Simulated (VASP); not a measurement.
# Si62P (a cell with a defect) in VASP: notebook

Si62P (a cell with a defect) is run at these levels: PBE; tasks: single point.

Program: VASP 6.6.1. These are calculated values, not measurements. Logs are shortened: lines on timing, memory, paths and dates and some standing lists are left out, and cuts for length are marked.

### Step 1. The cell of the first run

The cell holds a defect, 63 atoms: a = 10.860 Å, b = 10.860 Å, c = 10.860 Å, α = 90.00°, β = 90.00°, γ = 90.00°.

### Step 2. Single point, PBE

Input file INCAR:

```
SYSTEM = Si62P
ALGO = Normal
EDIFF = 1E-7
ENCUT = 520
GGA = PE
ISIF = 2
ISMEAR = 0
LASPH = .True.
LCHARG = .True.
LELF = .True.
LREAL = Auto
LVHAR = .True.
LWAVE = .False.
NBANDS = 164
NELECT = 254.0
NELM = 100
PREC = Accurate
SIGMA = 0.02
```

Input file KPOINTS:

```
k-points
0
Gamma
  1 1 1
  0 0 0
```

Input file POSCAR:

```
Si62P
1.0
   10.8600000000      0.0000000000      0.0000000000
    0.0000000000     10.8600000000      0.0000000000
    0.0000000000      0.0000000000     10.8600000000
Si P
62 1
Direct
    0.4988527624      0.0015879374      0.0026040516
    0.6258422652      0.1259357274      0.1282569061
    0.7506489871      0.2527381215      0.0026662983
    0.8806064457      0.3802953039      0.1242534991
    0.7510638122     -0.0023150092      0.2525928177
    0.8750757827      0.1262354512      0.3741724678
    0.0005757827     -0.0057725599      0.0054103131
    0.1258622468      0.1224803867      0.1265953039
    0.2516956722      0.2487152855      0.0004228361
    0.3779001842      0.3746026703      0.1265760589
    0.5060645488      0.4999364641      0.0053473297
    0.6334754144      0.6292148250      0.1285794659
    0.7458673112      0.7545832413     -0.0068129834
    0.8712992634      0.8669093923      0.1286037753
    0.2439802947     -0.0072421731      0.2532777164
    0.3761930939      0.1242651934      0.3759023941
    0.5076299263      0.2565634438      0.2533683241
    0.6447648250      0.3954793738      0.3679412523
    0.7903042357      0.5338270718      0.2494786372
    0.4996729282      0.0006962247      0.5028009208
    0.6248586556      0.1313364641      0.6226634438
    0.7520116022      0.2568139963      0.4965878453
    0.8784115101      0.3780237569      0.6245922652
    0.7482264273      0.0070809392      0.7503886740
    0.8761579190      0.1236058011      0.8804749540
    0.0055246777      0.4948250460     -0.0089744936
    0.1199418969      0.6196923573      0.1243593923
    0.2475019337      0.7497009208      0.0027500921
    0.3744985267      0.8745131676      0.1281085635
    0.0012029466      0.2502249540      0.2487526703
    0.1260296501      0.3742925414      0.3741651013
    0.2501163904      0.4991294659      0.2487863720
    0.3741024862      0.6252918048      0.3742086556
    0.5025705341      0.7493789134      0.2526398711
    0.6261857274      0.8742123389      0.3814662063
   -0.0050348987     -0.0069106814      0.4965046041
    0.1224114180      0.1208253223      0.6208837937
    0.2508651013      0.2494234807      0.4992738490
    0.3794239411      0.3779174033      0.6208844383
    0.5072010129      0.5053546961      0.4965807551
    0.6243013812      0.6338335175      0.6263741252
    0.8665396869      0.8760883057      0.6263000921
    0.2480219153      0.0007892265      0.7495237569
    0.3753233886      0.1249471455      0.8746828729
    0.4994388582      0.2523564457      0.7495962247
    0.6267279926      0.3771710866      0.8734079190
    0.7512032228      0.5037918048      0.7473722836
    0.8750960405      0.6252946593      0.8748559853
   -0.0337730203      0.7097759669      0.2496454880
    0.1047474217      0.8557089319      0.3676478821
   -0.0000383057      0.5004147330      0.4958210866
    0.1224081952      0.6220474217      0.6245890424
    0.2433391344      0.7484323204      0.4963337017
    0.3689335175      0.8754436464      0.6224971455
   -0.0010143646      0.2453181400      0.7477511971
    0.1301214549      0.3702254144      0.8667198895
    0.2550246777      0.5013585635      0.7477968692
    0.3766873849      0.6244054328      0.8804366483
    0.4932323204      0.7522307551      0.7503014733
    0.6197981584      0.8805638122      0.8699096685
   -0.0035215470      0.7491984346      0.7473094843
    0.1232278085      0.8735595764      0.8733799263
    0.7497155617      0.7505768877      0.5022591160
```

Potentials or basis: VASP PAW PBE potentials, release 64 (Si, P).

Launch:

```sh
> cat potpaw_PBE.64/Si/POTCAR potpaw_PBE.64/P/POTCAR > POTCAR
> mpirun -np 1 vasp_gam > vasp.out
```

OUTCAR:

```text
SYSTEM = Si62P
   EDIFF = 1E-7
   ENCUT = 520
   GGA = PE
   ISIF = 2
   ISMEAR = 0
   LASPH = .True.
   LREAL = Auto
   NELECT = 254.0
   NELM = 100
   PREC = Accurate

 ion  position               nearest neighbor table
   1  0.499  0.002  0.003-  44 2.35  60 2.35  29 2.36   2 2.36
   2  0.626  0.126  0.128-  17 2.35   1 2.36   3 2.37   5 2.37
   3  0.751  0.253  0.003-  25 2.36   2 2.37  46 2.37   4 2.38
   4  0.881  0.380  0.124-  26 2.34  30 2.35  19 2.36   3 2.38
   5  0.751  0.998  0.253-   6 2.35  14 2.35  35 2.37   2 2.37
   6  0.875  0.126  0.374-   5 2.35  30 2.35  36 2.36  22 2.36
[... 42 lines left out ...]
  49  0.966  0.710  0.250-  27 2.37  14 2.39  50 2.53  19 2.70
  50  0.105  0.856  0.368-  53 2.36  36 2.37  15 2.46  49 2.53
  51  1.000  0.500  0.496-  23 2.34  52 2.34  31 2.34
  52  0.122  0.622  0.625-  51 2.34  53 2.36  61 2.36  57 2.36
  53  0.243  0.748  0.496-  52 2.36  33 2.36  50 2.36  54 2.37
  54  0.369  0.875  0.622-  43 2.34  59 2.35  20 2.36  53 2.37
  55  0.999  0.245  0.748-  37 2.35  56 2.35  23 2.36  25 2.37
  56  0.130  0.370  0.867-  26 2.34  57 2.35  55 2.35   9 2.36
  57  0.255  0.501  0.748-  39 2.35  56 2.35  52 2.36  58 2.37
  58  0.377  0.624  0.880-  59 2.35  28 2.36  57 2.37  11 2.38
  59  0.493  0.752  0.750-  41 2.34  60 2.35  58 2.35  54 2.35
  60  0.620  0.881  0.870-  24 2.35  59 2.35   1 2.35  13 2.35
  61  0.996  0.749  0.747-  48 2.34  52 2.36  62 2.37  42 2.37
  62  0.123  0.874  0.873-   7 2.36  43 2.36  61 2.37  28 2.37
  63  0.750  0.751  0.502-  41 2.30  42 2.30  35 2.31

  LATTYP: Found a simple cubic cell.
 ALAT       =    10.8600000000

  Lattice vectors:

 A1 = (  10.8600000000,   0.0000000000,   0.0000000000)
 A2 = (   0.0000000000,  10.8600000000,   0.0000000000)
 A3 = (   0.0000000000,   0.0000000000,  10.8600000000)

Analysis of symmetry for initial positions (statically):
=====================================================================
 Subroutine PRICEL returns:
 Original cell was already a primitive cell.

 Routine SETGRP: Setting up the symmetry group for a
 simple cubic supercell.

 Subroutine GETGRP returns: Found  1 space group operations
 (whereof  1 operations were pure point group operations)
 out of a pool of 48 trial point group operations.

The static configuration has the point symmetry C_1 .

Analysis of symmetry for dynamics (positions and initial velocities):
=====================================================================
 Subroutine PRICEL returns:
 Original cell was already a primitive cell.

 Routine SETGRP: Setting up the symmetry group for a
 simple cubic supercell.

 Subroutine GETGRP returns: Found  1 space group operations
 (whereof  1 operations were pure point group operations)
 out of a pool of 48 trial point group operations.

The dynamic configuration has the point symmetry C_1 .

 Subroutine INISYM returns: Found  1 space group operations
 (whereof  1 operations are pure point group operations),
 and found     1 'primitive' translations

----------------------------------------------------------------------------------------

                                     Primitive cell

  volume of cell :    1280.8241

  direct lattice vectors                    reciprocal lattice vectors
    10.860000000  0.000000000  0.000000000     0.092081031  0.000000000  0.000000000
     0.000000000 10.860000000  0.000000000     0.000000000  0.092081031  0.000000000
     0.000000000  0.000000000 10.860000000     0.000000000  0.000000000  0.092081031

  length of vectors
    10.860000000 10.860000000 10.860000000     0.092081031  0.092081031  0.092081031

  position of ions in fractional coordinates (direct lattice)
     0.498852762  0.001587937  0.002604052
     0.625842265  0.125935727  0.128256906
     0.750648987  0.252738122  0.002666298
     0.880606446  0.380295304  0.124253499
     0.751063812  0.997684991  0.252592818
     0.875075783  0.126235451  0.374172468
[... 55 lines left out ...]
     0.123227808  0.873559576  0.873379926
     0.749715562  0.750576888  0.502259116

  ion indices of the primitive-cell ions
   primitive index   ion index
                 1           1
                 2           2
                 3           3
                 4           4
                 5           5
                 6           6
[... 55 lines left out ...]
                62          62
                63          63

----------------------------------------------------------------------------------------

 KPOINTS: k-points

Automatic generation of k-mesh.
 Grid dimensions read from file:
 generate k-points for:    1    1    1

 Generating k-lattice:

  Cartesian coordinates                     Fractional coordinates (reciprocal lattice)
     0.092081031  0.000000000  0.000000000     1.000000000  0.000000000  0.000000000
     0.000000000  0.092081031  0.000000000     0.000000000  1.000000000  0.000000000
     0.000000000  0.000000000  0.092081031     0.000000000  0.000000000  1.000000000

  Length of vectors
     0.092081031  0.092081031  0.092081031

  Shift w.r.t. Gamma in fractional coordinates (k-lattice)
     0.000000000  0.000000000  0.000000000

 Subroutine IBZKPT returns following result:
 ===========================================

 Found      1 irreducible k-points:

 Following reciprocal coordinates:
            Coordinates               Weight
  0.000000  0.000000  0.000000      1.000000
   k-points           NKPTS =      1   k-points in BZ     NKDIM =      1   number of bands    NBANDS=    164
   number of dos      NEDOS =    301   number of ions     NIONS =     63
   total plane-waves  NPLWV = 592704
   dimension x,y,z NGX =    84 NGY =   84 NGZ =   84
   dimension x,y,z NGXF=   168 NGYF=  168 NGZF=  168
   ions per type =              62   1
   NGX,Y,Z   is equivalent  to a cutoff of  12.86, 12.86, 12.86 a.u.
   NGXF,Y,Z  is equivalent  to a cutoff of  25.72, 25.72, 25.72 a.u.
 SYSTEM =  Si62P
   PREC   = accura    normal or accurate (medium, high low for compatibility)
   ISTART =      0    job   : 0-new  1-cont  2-samecut
   ICHARG =      2    charge: 1-file 2-atom 10-const
   ISPIN  =      1    spin polarized calculation?
   LNONCOLLINEAR =      F non collinear calculations
   LSORBIT =      F    spin-orbit coupling
   LASPH  =      T    aspherical Exc in radial PAW
   ENCUT  =  520.0 eV  38.22 Ry    6.18 a.u.  20.19 20.19 20.19*2*pi/ulx,y,z
   NELM   =    100;   NELMIN=  2; NELMDL= -5     # of ELM steps
   EDIFF  = 0.1E-06   stopping-criterion for ELM
   LREAL  =      T    real-space projection
   EDIFFG = 0.1E-05   stopping-criterion for IOM
   NSW    =      0    number of steps for IOM
   IBRION =     -1    ionic relax: 0-MD 1-quasi-New 2-CG
   NFREE  =      0    steps in history (QN), initial steepest desc. (CG)
   ISIF   =      2    stress and relaxation
   ISYM   =      2    0-nonsym 1-usesym 2-fastsym
   POTIM  = 0.5000    time-step for ionic-motion
   TEBEG  =    0.0;   TEEND  =   0.0 temperature during run
   PSTRESS=    0.0 pullay stress
   NELECT =     254.0000    total number of electrons
   NUPDOWN=      -1.0000    fix difference up-down
   EMIN   =  10.00;   EMAX   =-10.00  energy-range for DOS
   EFERMI =   0.00;   METHOD = LEGACY
   ISMEAR =     0;   SIGMA  =   0.02  broadening in eV -4-tet -1-fermi 0-gaus
   EFERMI_NEDOS =   21; number of points for ismear=-14 and -15
   IALGO  =     38    algorithm
   IMIX   =      4    mixing-type and parameters
     AMIX     =   0.40;   BMIX     =  1.00
     AMIX_MAG =   1.60;   BMIX_MAG =  1.00
  volume/ion in A,a.u.               =      20.33       137.20
  Fermi-wavevector in a.u.,A,eV,Ry     =   0.954677  1.804077 12.400449  0.911407
  Thomas-Fermi vector in A             =   2.083445
   LORBIT       =      0    0 simple, 1 ext, 2 COOP (PROOUT), +10 PAW based schemes
   GGA     = PE    functional components
   LHFCALC =     F    Hartree Fock is set to
   AEXX    =    0.0000 exact exchange contribution
   IVDW    =     0    specifies the selected vdW correction
   LEPSILON=     F    determine dielectric tensor
   LRPA    =     F    only Hartree local field effects (RPA)
 non-spin polarized calculation
 Gauss-broadening in eV      SIGMA  =   0.02
  energy-cutoff  :      520.00
  volume of cell :     1280.82
 maximum number of plane-waves:     17229
 NGX is ok and might be reduce to    84

 number of electron     253.9999995 magnetization

 Free energy of the ion-electron system (eV)
  ---------------------------------------------------
  ext. energy  EPLUGINS =         0.00000000
  ---------------------------------------------------
  free energy    TOTEN  =      -326.70398577 eV

  energy without entropy =     -326.70398577  energy(sigma->0) =     -326.70398577

 E-fermi :   6.2256     XC(G=0):  -9.3585

 val. band max:        6.1318376785   @ k =   0.0000   0.0000   0.0000
 cond. band min:       6.3316113529   @ k =   0.0000   0.0000   0.0000
 fundamental gap:      0.1997736745
 Fermi energy:         6.2256396426

 k-point     1 :       0.0000    0.0000    0.0000
  band No.  band energies     occupation
      1      -6.3259      2.00000
      2      -5.7384      2.00000
      3      -5.1427      2.00000
      4      -5.1403      2.00000
      5      -5.1255      2.00000
      6      -5.0803      2.00000
[... 131 lines left out ...]
    138       6.8809      0.00000
    139       6.9204      0.00000
 [bands above 139 left out]

------------------------ aborting loop because EDIFF is reached ----------------------------------------

  FORCE on cell =-STRESS in cart. coord.  units (eV):
  Direction    XX          YY          ZZ          XY          YZ          ZX
  --------------------------------------------------------------------------------------
  -------------------------------------------------------------------------------------
  Total       16.0532074     16.0265117     23.8748509    -10.0285738      3.2076620     -3.2295595
  in kB       20.0808885     20.0474949     29.8649488    -12.5447000      4.0124507     -4.0398421
  external PRESSURE =      23.3311107 kB  Pullay stress =       0.0000000 kB

 VOLUME and BASIS-vectors are now :
 -----------------------------------------------------------------------------
  energy-cutoff  :      520.00
  volume of cell :     1280.82
      direct lattice vectors                 reciprocal lattice vectors
    10.860000000  0.000000000  0.000000000     0.092081031  0.000000000  0.000000000
     0.000000000 10.860000000  0.000000000     0.000000000  0.092081031  0.000000000
     0.000000000  0.000000000 10.860000000     0.000000000  0.000000000  0.092081031

 POSITION                                       TOTAL-FORCE (eV/Angst)
 -----------------------------------------------------------------------------------
      5.41754      0.01725      0.02828         0.001895     -0.001804      0.001780
      6.79665      1.36766      1.39287         0.000076      0.000360     -0.003890
      8.15205      2.74474      0.02896        -0.002685      0.002881     -0.001669
      9.56339      4.13001      1.34939         0.007116     -0.001370     -0.000587
      8.15655     10.83486      2.74316        -0.002347      0.004532     -0.000344
      9.50332      1.37092      4.06351        -0.000200      0.000997      0.001230
[... 55 lines left out ...]
      1.33825      9.48686      9.48491        -0.005628      0.000662      0.000854
      8.14191      8.15127      5.45453        -0.008142      0.014825     -0.003329
 -----------------------------------------------------------------------------------
    total drift:                                0.010257     -0.007339      0.002934

  FREE ENERGIE OF THE ION-ELECTRON SYSTEM (eV)
  ---------------------------------------------------
  free  energy   TOTEN  =      -326.7039857749 eV

  energy  without entropy=     -326.7039857749  energy(sigma->0) =     -326.70398577
```

It took 9.1 min on 1 thread of Oxide Virtual Turin-like, shared host; peak memory 1.1 GiB.

What came out:

| Quantity | Value |
| --- | --- |
| Free energy | -326.7040 eV |
| Largest force | 0.022 eV/Å |

Forces in eV/Å, atoms in the order of the input:
```
Si   0.002 -0.002  0.002
Si   0.000  0.000 -0.004
Si  -0.003  0.003 -0.002
Si   0.007 -0.001 -0.001
Si  -0.002  0.005  0.000
Si   0.000  0.001  0.001
Si   0.002  0.007 -0.002
Si  -0.001  0.001  0.000
Si  -0.006  0.002 -0.004
Si   0.000  0.000  0.000
Si   0.000  0.002  0.001
Si  -0.010 -0.001  0.001
Si   0.000 -0.001 -0.004
Si  -0.004 -0.005  0.001
Si  -0.001  0.000 -0.001
Si  -0.002 -0.002  0.013
Si   0.003 -0.003 -0.004
Si  -0.004  0.005 -0.001
Si  -0.002 -0.012  0.008
Si  -0.002  0.006 -0.007
Si  -0.002  0.000  0.000
Si   0.005  0.002 -0.009
Si  -0.008 -0.003  0.010
Si   0.000  0.001 -0.001
Si  -0.002 -0.002  0.000
Si  -0.003  0.001 -0.001
Si   0.002 -0.004  0.002
Si  -0.001 -0.001 -0.001
Si  -0.005  0.003  0.003
Si  -0.003  0.001  0.001
Si   0.005 -0.005 -0.007
Si  -0.001  0.005  0.000
Si  -0.003 -0.001 -0.003
Si   0.009 -0.003 -0.004
Si   0.008 -0.013  0.016
Si   0.005  0.012 -0.002
Si   0.003 -0.003  0.000
Si  -0.001  0.002 -0.007
Si   0.004 -0.005  0.001
Si  -0.002  0.002  0.000
Si   0.004  0.005 -0.004
Si  -0.015 -0.012 -0.004
Si  -0.003  0.003  0.001
Si  -0.001  0.003  0.005
Si   0.002 -0.001 -0.002
Si   0.001 -0.002  0.004
Si  -0.002  0.002  0.000
Si  -0.002 -0.005  0.004
Si   0.020  0.006  0.001
Si   0.000 -0.004  0.004
Si   0.007  0.001 -0.008
Si  -0.006  0.001  0.007
Si   0.007 -0.003 -0.001
Si   0.002  0.003 -0.005
Si   0.001  0.000  0.002
Si  -0.001  0.000  0.001
Si   0.000  0.010 -0.001
Si   0.002 -0.012  0.000
Si   0.002 -0.003  0.002
Si   0.004 -0.003 -0.002
Si   0.007  0.000  0.002
Si  -0.006  0.001  0.001
P   -0.008  0.015 -0.003
```

Caveat: the k points lie up to 0.58 Å⁻¹ apart; the cell carries a net charge on a neutralising background, which shifts energy and pressure; the cell is charged against a uniform background, so pressure and absolute levels hang on convention.

[end of part 1 of 3]
